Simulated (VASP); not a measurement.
Here is a VASP 6.6.1 calculation.

The input INCAR:

```
SYSTEM = MnO2
ALGO = Normal
EDIFF = 1E-6
ENCUT = 700
GGA_COMPAT = .FALSE.
ISIF = 2
ISMEAR = -1
ISPIN = 2
LASPH = .TRUE.
LCHARG = .TRUE.
LELF = .TRUE.
LMAXMIX = 4
LORBIT = 11
LREAL = .FALSE.
LVHAR = .TRUE.
LWAVE = .FALSE.
MAGMOM = 4 0 0
NBANDS = 24
NELM = 200
PREC = Accurate
SIGMA = 0.05
```

File KPOINTS:

```
k-points
0
G
  11 11 6
  0 0 0
```

Contents of POSCAR:

```
MnO2
1.0
    2.8374059371      0.0000000000      0.0000000000
   -1.4187029685      2.4572656224      0.0000000000
    0.0000000000      0.0000000000      4.5704914233
Mn O
1 2
Direct
    0.0000000000      0.0000000000      0.5000000000
    0.3333333333      0.6666666667      0.7062925700
    0.6666666667      0.3333333333      0.2937074300
```

Potentials or basis: VASP PAW LDA potentials, release 64 (Mn_sv, O).

Launch:

```bash
$ cat potpaw_LDA.64/Mn_sv/POTCAR potpaw_LDA.64/O/POTCAR > POTCAR
$ mpirun -np 1 vasp_std > vasp.out
```

(1) What does it give for the band gap on the k mesh?

(2) Estimate the pressure.

## Answers

(1) 0.25 eV (least direct gap 0.28 eV).

(2) -4.9 GPa.

Caveat: the cell stands under tension; a cell with one magnetic atom can't hold antiferromagnetic order, which such compounds often take.

The LDA single point behind this (3 atoms in its input) took 2.4 min on one MPI rank of Intel Xeon Platinum 8259CL (Skylake/Cascade Lake). The host was shared, so the time is rough.
